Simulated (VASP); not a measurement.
# ZrB (I4/mmm) in VASP: single point with PBEsol

Aim: the single point of ZrB with PBEsol.

Program: VASP 6.6.1. These are calculated values, not measurements. Logs are shortened: lines on timing, memory, paths and dates and some standing lists are left out, and cuts for length are marked.

## (1) The cell of the first run

Symmetry: I4/mmm, No. 139, tetragonal system. The conventional cell has a = 3.644 Å, b = 3.644 Å, c = 4.770 Å, α = 90.00°, β = 90.00°, γ = 90.00°. Within 3.2 Å of Zr (site symmetry 4/mmm) lie 6 B at 2.39 to 2.58 Å. B (site symmetry 4/mmm) has 6 Zr at 2.39 to 2.58 Å within 3.2 Å.

## (2) Single point, PBEsol (biaxial strain in the a-b plane: +6.0 %, then relaxed in part)

INCAR reads:

```
ALGO = Normal
EDIFF = 1E-6
ENCUT = 520
GGA = PS
ISIF = 2
ISMEAR = 0
LASPH = T
LCHARG = F
LREAL = F
LWAVE = F
NBANDS = 23
NELM = 60
PREC = Accurate
SIGMA = 0.1
```

KPOINTS reads:

```
k-points
0
Gamma
  16 16 12
```

POSCAR reads:

```
ZrB
1.0
    2.5769687060      2.5769687060      0.0000000000
   -2.5769687060      2.5769687060      0.0000000000
    0.0000000000      0.0000000000      4.7703686815
Zr B
2 2
Direct
    0.0000000000      0.0000000000      0.0000000000
    0.5000000000      0.5000000000      0.5000000000
    0.5000000000      0.5000000000      0.0000000000
    0.0000000000      0.0000000000      0.5000000000
```

Potentials or basis: VASP PAW PBE potentials, release 64 (Zr_sv, B).

On the command line:

```sh
> cat potpaw_PBE.64/Zr_sv/POTCAR potpaw_PBE.64/B/POTCAR > POTCAR
> mpirun -np 1 vasp_std > vasp.out
```

OUTCAR:

```text
EDIFF = 1E-6
   ENCUT = 520
   GGA = PS
   ISIF = 2
   ISMEAR = 0
   LASPH = T
   LREAL = F
   NELM = 60
   PREC = Accurate

 ion  position               nearest neighbor table
   1  0.000  0.000  0.000-   4 2.39   4 2.39   3 2.58   3 2.58   3 2.58   3 2.58   2 3.51   2 3.51
                             2 3.51   2 3.51   2 3.51   2 3.51   2 3.51   2 3.51
   2  0.500  0.500  0.500-   3 2.39   3 2.39   4 2.58   4 2.58   4 2.58   4 2.58   1 3.51   1 3.51
                             1 3.51   1 3.51   1 3.51   1 3.51   1 3.51   1 3.51
   3  0.500  0.500  0.000-   2 2.39   2 2.39   1 2.58   1 2.58   1 2.58   1 2.58
   4  0.000  0.000  0.500-   1 2.39   1 2.39   2 2.58   2 2.58   2 2.58   2 2.58

  LATTYP: Found a simple tetragonal cell.
 ALAT       =     3.6443840938
 C/A-ratio  =     1.3089643020

  Lattice vectors:

 A1 = (   2.5769687060,   2.5769687060,   0.0000000000)
 A2 = (  -2.5769687060,   2.5769687060,   0.0000000000)
 A3 = (   0.0000000000,   0.0000000000,   4.7703686815)

Analysis of symmetry for initial positions (statically):
=====================================================================
 Subroutine PRICEL returns following result:

  LATTYP: Found a body centered tetragonal cell.
 ALAT       =     3.6443840938
 C/A-ratio  =     1.3089643020

  Lattice vectors:

 A1 = (   0.0000000000,  -2.5769687060,  -2.3851843408)
 A2 = (   0.0000000000,   2.5769687060,  -2.3851843407)
 A3 = (   2.5769687060,   0.0000000000,   2.3851843407)

   2 primitive cells build up your supercell.

 Routine SETGRP: Setting up the symmetry group for a
 simple tetragonal supercell.

 Subroutine GETGRP returns: Found 16 space group operations
 (whereof 16 operations were pure point group operations)
 out of a pool of 16 trial point group operations.

The static configuration has the point symmetry D_4h.

Analysis of symmetry for dynamics (positions and initial velocities):
=====================================================================
 Subroutine PRICEL returns following result:

  LATTYP: Found a body centered tetragonal cell.
 ALAT       =     3.6443840938
 C/A-ratio  =     1.3089643020

  Lattice vectors:

 A1 = (   0.0000000000,  -2.5769687060,  -2.3851843408)
 A2 = (   0.0000000000,   2.5769687060,  -2.3851843407)
 A3 = (   2.5769687060,   0.0000000000,   2.3851843407)

   2 primitive cells build up your supercell.

 Routine SETGRP: Setting up the symmetry group for a
 simple tetragonal supercell.

 Subroutine GETGRP returns: Found 16 space group operations
 (whereof 16 operations were pure point group operations)
 out of a pool of 16 trial point group operations.

The dynamic configuration has the point symmetry D_4h.

 Subroutine INISYM returns: Found 16 space group operations
 (whereof 16 operations are pure point group operations),
 and found     2 'primitive' translations

----------------------------------------------------------------------------------------

                                     Primitive cell

  volume of cell :      31.6789

  direct lattice vectors                    reciprocal lattice vectors
     0.000000000 -2.576968706 -2.385184341     0.194026415 -0.194026415 -0.209627403
     0.000000000  2.576968706 -2.385184341     0.194026415  0.194026415 -0.209627403
     2.576968706  0.000000000  2.385184341     0.388052830  0.000000000  0.000000000

  length of vectors
     3.511391754  3.511391754  3.511391754     0.345305876  0.345305876  0.388052830

  position of ions in fractional coordinates (direct lattice)
     0.000000000  0.000000000  0.000000000
     0.500000000  0.500000000  0.000000000

  ion indices of the primitive-cell ions
   primitive index   ion index
                 1           1
                 2           4

----------------------------------------------------------------------------------------

 KPOINTS: k-points

Automatic generation of k-mesh.
 Grid dimensions read from file:
 generate k-points for:   16   16   12

 Generating k-lattice:

  Cartesian coordinates                     Fractional coordinates (reciprocal lattice)
     0.012126651  0.012126651  0.000000000     0.062500000  0.000000000  0.000000000
    -0.012126651  0.012126651  0.000000000     0.000000000  0.062500000  0.000000000
     0.000000000  0.000000000  0.017468950     0.000000000  0.000000000  0.083333333

  Length of vectors
     0.017149674  0.017149674  0.017468950

  Shift w.r.t. Gamma in fractional coordinates (k-lattice)
     0.000000000  0.000000000  0.000000000

 Subroutine IBZKPT returns following result:
 ===========================================

 Found    315 irreducible k-points:

 Following reciprocal coordinates:
            Coordinates               Weight
  0.000000  0.000000  0.000000      1.000000
  0.062500  0.000000  0.000000      4.000000
  0.125000  0.000000  0.000000      4.000000
  0.187500  0.000000  0.000000      4.000000
  0.250000  0.000000  0.000000      4.000000
  0.312500  0.000000  0.000000      4.000000
[... 16 lines left out ...]
  0.437500  0.125000  0.000000      8.000000
  0.500000  0.125000  0.000000      4.000000
 [... further k-points ...]
   k-points           NKPTS =    315   k-points in BZ     NKDIM =    315   number of bands    NBANDS=     23
   number of dos      NEDOS =    301   number of ions     NIONS =      4
   total plane-waves  NPLWV =  28224
   dimension x,y,z NGX =    28 NGY =   28 NGZ =   36
   dimension x,y,z NGXF=    56 NGYF=   56 NGZF=   72
   ions per type =               2   2
   NGX,Y,Z   is equivalent  to a cutoff of  12.77, 12.77, 12.55 a.u.
   NGXF,Y,Z  is equivalent  to a cutoff of  25.55, 25.55, 25.09 a.u.
 SYSTEM =  unknown system
   PREC   = accura    normal or accurate (medium, high low for compatibility)
   ISTART =      0    job   : 0-new  1-cont  2-samecut
   ICHARG =      2    charge: 1-file 2-atom 10-const
   ISPIN  =      1    spin polarized calculation?
   LNONCOLLINEAR =      F non collinear calculations
   LSORBIT =      F    spin-orbit coupling
   LASPH  =      T    aspherical Exc in radial PAW
   ENCUT  =  520.0 eV  38.22 Ry    6.18 a.u.   6.78  6.78  8.87*2*pi/ulx,y,z
   NELM   =     60;   NELMIN=  2; NELMDL= -5     # of ELM steps
   EDIFF  = 0.1E-05   stopping-criterion for ELM
   LREAL  =      F    real-space projection
   EDIFFG = 0.1E-04   stopping-criterion for IOM
   NSW    =      0    number of steps for IOM
   IBRION =     -1    ionic relax: 0-MD 1-quasi-New 2-CG
   NFREE  =      0    steps in history (QN), initial steepest desc. (CG)
   ISIF   =      2    stress and relaxation
   ISYM   =      2    0-nonsym 1-usesym 2-fastsym
   POTIM  = 0.5000    time-step for ionic-motion
   TEBEG  =    0.0;   TEEND  =   0.0 temperature during run
   PSTRESS=    0.0 pullay stress
   NELECT =      30.0000    total number of electrons
   NUPDOWN=      -1.0000    fix difference up-down
   EMIN   =  10.00;   EMAX   =-10.00  energy-range for DOS
   EFERMI =   0.00;   METHOD = LEGACY
   ISMEAR =     0;   SIGMA  =   0.10  broadening in eV -4-tet -1-fermi 0-gaus
   EFERMI_NEDOS =   21; number of points for ismear=-14 and -15
   IALGO  =     38    algorithm
   IMIX   =      4    mixing-type and parameters
     AMIX     =   0.40;   BMIX     =  1.00
     AMIX_MAG =   1.60;   BMIX_MAG =  1.00
  volume/ion in A,a.u.               =      15.84       106.89
  Fermi-wavevector in a.u.,A,eV,Ry     =   1.275994  2.411278 22.152458  1.628160
  Thomas-Fermi vector in A             =   2.408675
   LORBIT       =      0    0 simple, 1 ext, 2 COOP (PROOUT), +10 PAW based schemes
   GGA     = PS    functional components
   LHFCALC =     F    Hartree Fock is set to
   AEXX    =    0.0000 exact exchange contribution
   IVDW    =     0    specifies the selected vdW correction
   LEPSILON=     F    determine dielectric tensor
   LRPA    =     F    only Hartree local field effects (RPA)
 non-spin polarized calculation
 Gauss-broadening in eV      SIGMA  =   0.10
  energy-cutoff  :      520.00
  volume of cell :       63.36
 maximum number of plane-waves:      1734
 NGX is ok and might be reduce to    28

 number of electron      30.0000002 magnetization

 Free energy of the ion-electron system (eV)
  ---------------------------------------------------
  ext. energy  EPLUGINS =         0.00000000
  ---------------------------------------------------
  free energy    TOTEN  =       -33.40374613 eV

  energy without entropy =      -33.39223902  energy(sigma->0) =      -33.39799258

 E-fermi :   6.7013     XC(G=0): -11.2561

 val. band max:        6.7003830840   @ k =   0.2500   0.0625   0.0833
 cond. band min:       6.7028396751   @ k =   0.5000   0.1875   0.0833
 fundamental gap:      0.0024565911
 Fermi energy:         6.7013228486

 k-point     1 :       0.0000    0.0000    0.0000
  band No.  band energies     occupation
      1     -40.9812      2.00000
      2     -40.9163      2.00000
      3     -19.2368      2.00000
      4     -19.0492      2.00000
      5     -19.0492      2.00000
      6     -18.8641      2.00000
[... 15 lines left out ...]
     22      10.2102      0.00000
     23      10.9624      0.00000

 k-point     2 :       0.0625    0.0000    0.0000
  band No.  band energies     occupation
      1     -40.9802      2.00000
      2     -40.9165      2.00000
      3     -19.2326      2.00000
      4     -19.0539      2.00000
      5     -19.0466      2.00000
      6     -18.8726      2.00000
[... 15 lines left out ...]
     22      10.4985      0.00000
     23      11.2112      0.00000

 k-point     3 :       0.1250    0.0000    0.0000
  band No.  band energies     occupation
      1     -40.9773      2.00000
      2     -40.9173      2.00000
      3     -19.2203      2.00000
      4     -19.0672      2.00000
      5     -19.0392      2.00000
      6     -18.8970      2.00000
[... 15 lines left out ...]
     22      11.3991      0.00000
     23      11.7654      0.00000

 k-point     4 :       0.1875    0.0000    0.0000
  band No.  band energies     occupation
      1     -40.9727      2.00000
      2     -40.9187      2.00000
      3     -19.2004      2.00000
      4     -19.0864      2.00000
      5     -19.0274      2.00000
      6     -18.9340      2.00000
[... 15 lines left out ...]
     22      11.7322      0.00000
     23      12.0284      0.00000

 k-point     5 :       0.2500    0.0000    0.0000
  band No.  band energies     occupation
      1     -40.9669      2.00000
      2     -40.9209      2.00000
      3     -19.1739      2.00000
      4     -19.1074      2.00000
      5     -19.0120      2.00000
      6     -18.9786      2.00000
[... 15 lines left out ...]
     22      12.0857      0.00000
     23      12.2735      0.00000

 k-point     6 :       0.3125    0.0000    0.0000
  band No.  band energies     occupation
      1     -40.9601      2.00000
      2     -40.9240      2.00000
      3     -19.1421      2.00000
      4     -19.1260      2.00000
      5     -19.0253      2.00000
      6     -18.9941      2.00000
[... 15 lines left out ...]
     22      12.1123      0.00000
     23      12.7387      0.00000

 k-point     7 :       0.3750    0.0000    0.0000
  band No.  band energies     occupation
      1     -40.9529      2.00000
      2     -40.9280      2.00000
      3     -19.1376      2.00000
      4     -19.1065      2.00000
      5     -19.0686      2.00000
      6     -18.9747      2.00000
[... 353 lines left out ...]
     22      11.8571      0.00000
     23      12.0318      0.00000

 k-point    21 :       0.3125    0.1250    0.0000
  band No.  band energies     occupation
      1     -40.9573      2.00000
      2     -40.9239      2.00000
      3     -19.1344      2.00000
      4     -19.1317      2.00000
      5     -19.0428      2.00000
      6     -18.9990      2.00000
[... 15 lines left out ...]
     22      12.0834      0.00000
     23      12.3809      0.00000

 k-point    22 :       0.3750    0.1250    0.0000
  band No.  band energies     occupation
      1     -40.9505      2.00000
      2     -40.9275      2.00000
      3     -19.1470      2.00000
      4     -19.0986      2.00000
      5     -19.0842      2.00000
      6     -18.9808      2.00000
[... 15 lines left out ...]
     22      12.1055      0.00000
     23      12.7742      0.00000

 k-point    23 :       0.4375    0.1250    0.0000
  band No.  band energies     occupation
      1     -40.9438      2.00000
      2     -40.9321      2.00000
      3     -19.1496      2.00000
      4     -19.1176      2.00000
      5     -19.0636      2.00000
      6     -18.9938      2.00000
[... 15 lines left out ...]
     22      12.0843      0.00000
     23      13.0275      0.00000

 k-point    24 :       0.5000    0.1250    0.0000
  band No.  band energies     occupation
      1     -40.9376      2.00000
      2     -40.9376      2.00000
      3     -19.1399      2.00000
      4     -19.1399      2.00000
      5     -19.0282      2.00000
      6     -19.0282      2.00000
[... 15 lines left out ...]
     22      12.0130      0.00000
     23      13.2477      0.00000

 [... further k-points ...]

------------------------ aborting loop because EDIFF is reached ----------------------------------------

  FORCE on cell =-STRESS in cart. coord.  units (eV):
  Direction    XX          YY          ZZ          XY          YZ          ZX
  --------------------------------------------------------------------------------------
  -------------------------------------------------------------------------------------
  Total       -7.2303754     -7.2303754      0.0816331      0.0000000      0.0000000      0.0000000
  in kB     -182.8399930   -182.8399930      2.0643174      0.0000000      0.0000000      0.0000000
  external PRESSURE =    -121.2052228 kB  Pullay stress =       0.0000000 kB

 VOLUME and BASIS-vectors are now :
 -----------------------------------------------------------------------------
  energy-cutoff  :      520.00
  volume of cell :       63.36
      direct lattice vectors                 reciprocal lattice vectors
     2.576968706  2.576968706  0.000000000     0.194026415  0.194026415  0.000000000
    -2.576968706  2.576968706  0.000000000    -0.194026415  0.194026415  0.000000000
     0.000000000  0.000000000  4.770368681     0.000000000  0.000000000  0.209627403

 POSITION                                       TOTAL-FORCE (eV/Angst)
 -----------------------------------------------------------------------------------
      0.00000      0.00000      0.00000         0.000000     -0.000000      0.000000
      0.00000      2.57697      2.38518        -0.000000     -0.000000     -0.000000
      0.00000      2.57697      0.00000         0.000000      0.000000      0.000000
      0.00000      0.00000      2.38518         0.000000      0.000000      0.000000
 -----------------------------------------------------------------------------------
    total drift:                               -0.000000      0.000000      0.000000

  FREE ENERGIE OF THE ION-ELECTRON SYSTEM (eV)
  ---------------------------------------------------
  free  energy   TOTEN  =       -33.4037461322 eV

  energy  without entropy=      -33.3922390224  energy(sigma->0) =      -33.39799258
```

It took 2.4 min on 1 thread of Intel Xeon 6975P-C (Granite Rapids), shared host; peak memory 0.47 GiB.

What came out:

| Quantity | Value |
| --- | --- |
| Free energy | -33.4037 eV |
| Pressure | -12.1 GPa |
| Band gap on the k mesh | zero (bands 15 and 16 overlap by 3.12 eV) |

Stress tensor (GPa, compression positive):
```
-18.28   0.00   0.00
  0.00 -18.28   0.00
  0.00   0.00   0.21
```

Levels at points of the mesh, in eV from the Fermi level:
```csv
k point,band 13,band 14,band 15,band 16,band 17,band 18
"(0.00, 0.00, 0.00)",1.42,1.42,1.57,1.57,2.08,2.57
"(0.50, 0.00, 0.00)",-0.62,-0.62,-0.51,-0.51,3.09,3.09
"(0.50, 0.50, 0.00)",-0.64,-0.64,1.99,1.99,2.15,2.15
"(0.00, 0.00, 0.50)",0.39,0.39,0.74,0.74,0.74,0.74
"(0.50, 0.00, 0.50)",-1.18,-1.18,-1.04,-1.04,4.19,4.19
"(0.50, 0.50, 0.50)",-1.34,-1.34,-1.13,-1.13,4.80,4.80
```

Caveat: the cell differs from its parent crystal (biaxial strain in the a-b plane: +6.0 %, then relaxed in part); the stress differs along the axes, from -18 to 0 GPa; the PAW data sets were made with another functional, which shifts forces and pressure a little.
